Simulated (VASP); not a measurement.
Set up this calculation in VASP 6.6.1, as the native input.

```yaml
Task: single point
Functional: PBEsol
Potentials_or_basis: VASP PAW PBE potentials, release 64 (Nb_sv, C)
Cutoff: 600 eV
k_mesh: 10 × 10 × 10
Occupations: fermi-dirac, width 0.05 eV
Spin: no spin polarisation
Dipole_correction: no
Further_INCAR_settings: ALGO = Normal; EDIFF = 1e-06; NBANDS = 16
```

The structure of NbC (Niobocarbide) lies in POSCAR:

```
NbC
1.0
    0.0000000000      2.2639553458      2.2639553458
    2.2639553458      0.0000000000      2.2639553458
    2.2639553458      2.2639553458      0.0000000000
Nb C
1 1
Direct
    0.0000000000      0.0000000000      0.0000000000
    0.5000000000      0.5000000000      0.5000000000
```

This cell differs from its parent crystal: volume scaled by 1.04.

The input as run:

INCAR

```
  ALGO = Normal
  EDIFF = 1E-6
  ENCUT = 600
  GGA = PS
  GGA_COMPAT = False
  ISIF = 2
  ISMEAR = -1
  LASPH = True
  LCHARG = True
  LELF = True
  LREAL = False
  LVHAR = True
  LWAVE = False
  NBANDS = 16
  NELM = 120
  PREC = Accurate
  SIGMA = 0.05
```

KPOINTS

```
k-points
0
Gamma
  10 10 10
```

Potentials or basis: VASP PAW PBE potentials, release 64 (Nb_sv, C).

The run is started by

```bash
$ cat potpaw_PBE.64/Nb_sv/POTCAR potpaw_PBE.64/C/POTCAR > POTCAR
$ mpirun -np 1 vasp_std > vasp.out
```

It gave:

```
Pressure : -15.6 GPa
```

Caveat: the PAW data sets were made with another functional, which shifts forces and pressure a little.

It took 40 s on 1 thread of Intel Xeon 8259CL (shared host), peak memory 0.17 GiB.
